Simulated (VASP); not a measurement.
## Cu: single point with r2SCAN

Cu:

```
Cu
1.0
     2.52934    0.00000    0.00000
    -1.26467    2.19047    0.00000
     0.00000    0.00000    8.26394
Cu
4
Direct
  0.00000 0.00000 0.00000
  0.33333 0.66667 0.25000
  0.00000 0.00000 0.50000
  0.66667 0.33333 0.75000
```

This isn't the form of Cu at room conditions, which is fcc.

| Item | Value |
| --- | --- |
| Program | VASP 6.6.1 |
| Task | single point |
| Functional | r2SCAN |
| Potentials or basis | VASP PAW PBE potentials, release 64 (Cu) |
| Cutoff | 520 eV |
| k mesh | 24 × 24 × 8 |
| Occupations | gaussian, width 0.15 eV |
| Spin | no spin polarisation |
| Dipole correction | no |
| Further INCAR settings | ALGO = Normal; EDIFF = 1e-06; NBANDS = 30 |

```json
{"Pressure": "0.7 GPa", "Band gap on the k mesh": "zero (bands 22 and 23 overlap by 5.47 eV)"}
```

Stress tensor (GPa, compression positive):
```
0.57 0.00 0.00
0.00 0.57 0.00
0.00 0.00 0.85
```

Levels at points of the mesh, in eV from the Fermi level:
```csv
k point,band 18,band 19,band 20,band 21,band 22,band 23,band 24,band 25,band 26,band 27
"(0.00, 0.00, 0.00)",-2.28,-2.28,-2.11,-2.11,-1.81,-1.81,-1.15,4.13,13.24,13.24
"(0.50, 0.00, 0.00)",-1.66,-1.66,-1.64,-0.70,0.40,1.02,1.65,4.99,5.00,9.01
"(0.00, 0.00, 0.50)",-2.42,-2.42,-2.42,-1.93,-1.93,-1.93,-1.93,7.40,7.40,19.93
"(0.50, 0.00, 0.50)",-1.75,-1.67,-1.67,0.02,0.02,1.44,1.44,5.51,5.51,7.44
```

Run time: 40 min on 1 thread of Intel Xeon 8259CL, with other jobs on the host, peak memory 0.4 GiB.

Caveat: the PAW data sets were made with another functional, which shifts forces and pressure a little.
